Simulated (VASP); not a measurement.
Input of a VASP 6.6.1 run:

The input INCAR:

```
ALGO = Normal ; EDIFF = 1E-7
ENCUT = 520 ; GGA = RE
ISIF = 2 ; ISMEAR = 0
LASPH = T ; LCHARG = F
LREAL = F ; LWAVE = F
NBANDS = 16 ; NELM = 60
PREC = Accurate ; SIGMA = 0.05
```

KPOINTS

```
k-points
0
Gamma
  10 10 6
```

File POSCAR:

```
AlN
1.0
    3.1740547162      0.0000000000      0.0000000000
   -1.5870273581      2.7488120173      0.0000000000
    0.0000000000      0.0000000000      5.0786914685
Al N
2 2
Direct
    0.6669120000      0.3362360000      0.4998430000
    0.3268940000      0.6678470000     -0.0018600000
    0.6696610000      0.3331100000      0.8779580000
    0.3369420000      0.6692960000      0.3828520000
```

Potentials or basis: VASP PAW PBE potentials, release 64 (Al, N).

Command:

```console
$ cat potpaw_PBE.64/Al/POTCAR potpaw_PBE.64/N/POTCAR > POTCAR
$ mpirun -np 1 vasp_std > vasp.out
```

Problem. Estimate the largest force.

Solution. 0.479 eV/Å.

Problem. Estimate the pressure.

Solution. -5.1 GPa.

Problem. Estimate the band gap on the k mesh.

Solution. 3.73 eV.

Stress tensor (GPa, compression positive):
```
-5.53  0.47  0.59
 0.47 -5.36 -0.03
 0.59 -0.03 -4.32
```

Caveat: the cell stands under tension; the PAW data sets were made with another functional, which shifts forces and pressure a little.

The revPBE single point behind this (4 atoms in its input) took 1.9 min of wall time on one MPI rank of Intel Xeon Platinum 8488C (Sapphire Rapids). The host was shared, so the time is rough.
